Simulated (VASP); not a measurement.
Write the native input for VASP 6.6.1 that does the following.

```yaml
Task: single point
Functional: r2SCAN
Potentials_or_basis: VASP PAW PBE potentials, release 64 (Ta_pv)
Cutoff: 550 eV
k_mesh: 12 × 12 × 12
Occupations: fermi-dirac, width 0.1 eV
Spin: no spin polarisation
Dipole_correction: no
Further_INCAR_settings: ALGO = Normal; EDIFF = 1e-06; NBANDS = 12
```

Ta:

```
CELL_PARAMETERS angstrom
-1.65288 1.65288 1.65288
1.65288 -1.65288 1.65288
1.65288 1.65288 -1.65288
ATOMIC_POSITIONS crystal
Ta 0.00000 0.00000 0.00000
```

The input as run:

POSCAR

```
Ta
1.0
   -1.6528848837      1.6528848837      1.6528848837
    1.6528848837     -1.6528848837      1.6528848837
    1.6528848837      1.6528848837     -1.6528848837
Ta
1
Direct
    0.0000000000      0.0000000000      0.0000000000
```

INCAR.step1

```
ALGO = Normal
EDIFF = 1E-5
ENCUT = 550
GGA = PE
GGA_COMPAT = F
ISMEAR = -1
LASPH = T
LCHARG = F
LREAL = F
LWAVE = T
NBANDS = 12
NELM = 120
PREC = Accurate
SIGMA = 0.1
```

INCAR.step2

```
ALGO = Normal
EDIFF = 1E-6
ENCUT = 550
GGA_COMPAT = F
ISIF = 2
ISMEAR = -1
ISTART = 1
LASPH = T
LCHARG = F
LMIXTAU = T
LREAL = F
LWAVE = F
METAGGA = R2SCAN
NBANDS = 12
NELM = 120
PREC = Accurate
SIGMA = 0.1
```

KPOINTS

```
k-points
0
Gamma
  12 12 12
```

Potentials or basis: VASP PAW PBE potentials, release 64 (Ta_pv).

Command:

```console
$ cat potpaw_PBE.64/Ta_pv/POTCAR > POTCAR
$ cp INCAR.step1 INCAR
$ mpirun -np 1 vasp_std > vasp.out
$ cp INCAR.step2 INCAR
$ mpirun -np 1 vasp_std > vasp.out
```

Results of the run:

```yaml
Pressure: 0.6 GPa
Band_gap_on_the_k_mesh: zero (an odd number of electrons rules out a gap without spin polarisation)
```

Caveat: the PAW data sets were made with another functional, which shifts forces and pressure a little; spin-orbit coupling is left out, which moves the levels of the heavy elements.

Wall time 75 s on 1 thread of Intel Xeon 8259CL (shared host), peak memory 0.15 GiB.
